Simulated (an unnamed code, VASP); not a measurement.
**One calculation of C, two programs**

```
CELL_PARAMETERS angstrom
1.23319 0.71198 8.28262
-1.23319 0.71198 8.28262
0.00000 -1.42396 8.28262
ATOMIC_POSITIONS crystal
C 0.91283 0.91283 0.91283
C 0.24615 0.24615 0.24615
C 0.75385 0.75385 0.75385
C 0.08717 0.08717 0.08717
```

Alike in both runs: task single point; functional PBE; k mesh 9 × 9 × 9; occupations gaussian, width 0.1 eV; no spin polarisation.

|  | VASP | unnamed code |
| --- | --- | --- |
| version | VASP 6.6.1 | unnamed code |
| potentials or method | VASP PAW PBE potentials, release 64 (C) | scalar-relativistic, plane waves, PAW |
| plane-wave cutoff (eV) | 520 | 420 |
| valence electrons in the cell | 16 | 16 |

The unnamed code gave:

```
gap on the k mesh at the Fermi level (eV)                     : 0.18
least direct gap on the mesh (eV)                             : 0.18
pressure (GPa)                                                : 0.1
traceless stress, the component that is largest in VASP (GPa) : -0.05
```

Task: Which values does VASP return?

Result: gap on the k mesh at the Fermi level (eV): 0.18; least direct gap on the mesh (eV): 0.18; pressure (GPa): 0.5; traceless stress, the component that is largest in VASP (GPa): -0.48.

The functional is the same, so the differences come from potentials, cutoffs and numerics.

Cost of the runs:

|  | VASP | unnamed code |
| --- | --- | --- |
| wall time | not given | 1.3 s |
| run on | 1 core | 2 threads |
| processor | Intel Xeon 6975P-C (Granite Rapids) | AMD EPYC 7R13 (Zen 3) |
| launch command | `mpirun -np 1 vasp_std > vasp.out` | `dft run input.yaml --threads 2 --pin off --max-ram 5120MiB --backend cpu --events-out ev --progress --plain --runs-dir out` |

Each run was timed once on a host shared with other jobs, which can slow it. A time includes anything else that the run computed. The unnamed code was a development build. These times show the scale of the cost.
